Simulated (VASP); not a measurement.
A run of VASP 6.6.1 is set up as follows.

INCAR

```
SYSTEM = HoSi2O
ALGO = Normal
EDIFF = 1E-6
ENCUT = 600
GGA = PE
GGA_COMPAT = .FALSE.
ISIF = 2
ISMEAR = 0
LASPH = .TRUE.
LCHARG = .FALSE.
LMAXMIX = 6
LREAL = .FALSE.
LWAVE = .FALSE.
NBANDS = 20
NELM = 200
PREC = Accurate
SIGMA = 0.1
```

KPOINTS

```
k-points
0
G
  4 4 4
  0 0 0
```

The input POSCAR:

```
HoSi2O
1.0
    4.1167182278      0.0000000000      0.0000000000
    0.0000000000      4.1167182278      0.0000000000
    0.0000000000      0.0000000000      4.5983095671
Ho Si O
1 2 1
Direct
    0.0000000000      0.0000000000      0.9806201287
    0.5000000000      0.0000000000      0.4806313025
    0.0000000000      0.5000000000      0.4806313025
    0.0000000000      0.0000000000      0.4806315663
```

Potentials or basis: VASP PAW PBE potentials, release 64 (Ho_3, Si, O), 4f in core.

Launch:

```console
$ cat potpaw_PBE.64/Ho_3/POTCAR potpaw_PBE.64/Si/POTCAR potpaw_PBE.64/O/POTCAR > POTCAR
$ mpirun -np 1 vasp_std > vasp.out
```

Task: What does it give for the band gap on the k mesh?

Result: Zero (an odd number of electrons rules out a gap without spin polarisation).

Task: What does it give for the pressure?

Result: 0.3 GPa.

Stress tensor (GPa, compression positive):
```
0.12 0.00 0.00
0.00 0.12 0.00
0.00 0.00 0.59
```

Caveat: the k points lie up to 0.38 Å⁻¹ apart, too coarse for converged energies and pressures of a metal; spin-orbit coupling is left out, which moves the levels of the heavy elements; the 4f electrons are frozen in the core, so they carry no moment and show no levels; an odd number of electrons without spin polarisation forces a metal; a magnetic or distorted state may lie lower; the run has no spin polarisation. Spin polarisation is off, so any magnetic state and its effect on volume and gap are missing.

The PBE single point behind this (4 atoms in its input) needed 22 s of wall time on one MPI rank of AMD EPYC 9R45 (Zen 5). The host was shared with other jobs.
